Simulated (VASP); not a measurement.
Wanted: the native input for a VASP 6.6.1 run.

```yaml
Task: single point
Functional: r2SCAN
Dispersion: rVV10
Potentials_or_basis: VASP PAW PBE potentials, release 64 (Te, Mo_sv)
Cutoff: 440 eV
k_mesh: 12 × 12 × 1
Occupations: gaussian, width 0.04 eV
Spin: no spin polarisation
Dipole_correction: yes
Further_INCAR_settings: ALGO = Normal; EDIFF = 1e-06; NBANDS = 20
```

Te2Mo, a slab with vacuum:

```xyz
3
Lattice="3.4506 0.0000 0.0000 -1.7253 2.9883 0.0000 0.0000 0.0000 21.8200" Properties=species:S:1:pos:R:3 pbc="T T T"
Te    1.7253    0.9961    7.2879
Te    1.7253    0.9961   10.9445
Mo    0.0000    1.9922    9.1155
```

These files were run (other wordings do the same):

POSCAR

```
Te2Mo
1.0
    3.4506422843      0.0000000000      0.0000000000
   -1.7253211422      2.9883438775      0.0000000000
    0.0000000000      0.0000000000     21.8200000000
Te Mo
2 1
Direct
    0.6666666667      0.3333333333      0.3340005409
    0.6666666667      0.3333333333      0.5015833313
    0.3333333333      0.6666666667      0.4177603933
```

INCAR.step1

```
PREC = Accurate
ENCUT = 440
ISMEAR = 0
SIGMA = 0.04
LREAL = False
LASPH = True
NELM = 120
LDIPOL = True
IDIPOL = 3
DIPOL = 0.5 0.5 0.418
NBANDS = 20
GGA = PE
ALGO = Normal
EDIFF = 1E-5
LWAVE = True
LCHARG = False
GGA_COMPAT = False
NELMDL = -8
```

INCAR.step2

```
PREC = Accurate
ENCUT = 440
EDIFF = 1E-6
ISMEAR = 0
SIGMA = 0.04
LREAL = False
LASPH = True
NELM = 120
ALGO = Normal
ISIF = 2
LWAVE = False
LCHARG = False
LDIPOL = True
IDIPOL = 3
DIPOL = 0.5 0.5 0.418
METAGGA = R2SCAN
LMIXTAU = True
LUSE_VDW = True
IVDW_NL = 2
BPARAM = 11.95
CPARAM = 0.0093
NBANDS = 20
ISTART = 1
GGA_COMPAT = False
```

KPOINTS

```
regular mesh
0
Gamma
  12 12 1
```

Potentials or basis: VASP PAW PBE potentials, release 64 (Te, Mo_sv).

The run is started by

```console
$ cat potpaw_PBE.64/Te/POTCAR potpaw_PBE.64/Mo_sv/POTCAR > POTCAR
$ cp INCAR.step1 INCAR
$ mpirun -np 1 vasp_std > vasp.out
$ cp INCAR.step2 INCAR
$ mpirun -np 1 vasp_std > vasp.out
```

Results of the run:

```json
{
  "Largest force": "0.057 eV/Å",
  "Band gap on the k mesh": "1.34 eV (least direct gap 1.41 eV)"
}
```

Caveat: the PAW data sets were made with another functional, which shifts forces and pressure a little; spin-orbit coupling is left out, which moves the levels of the heavy elements.

Wall time 7.4 min on 1 thread of Intel(R) Xeon(R) Platinum 8488C (Sapphire Rapids), with other jobs on the host, peak memory 0.64 GiB.
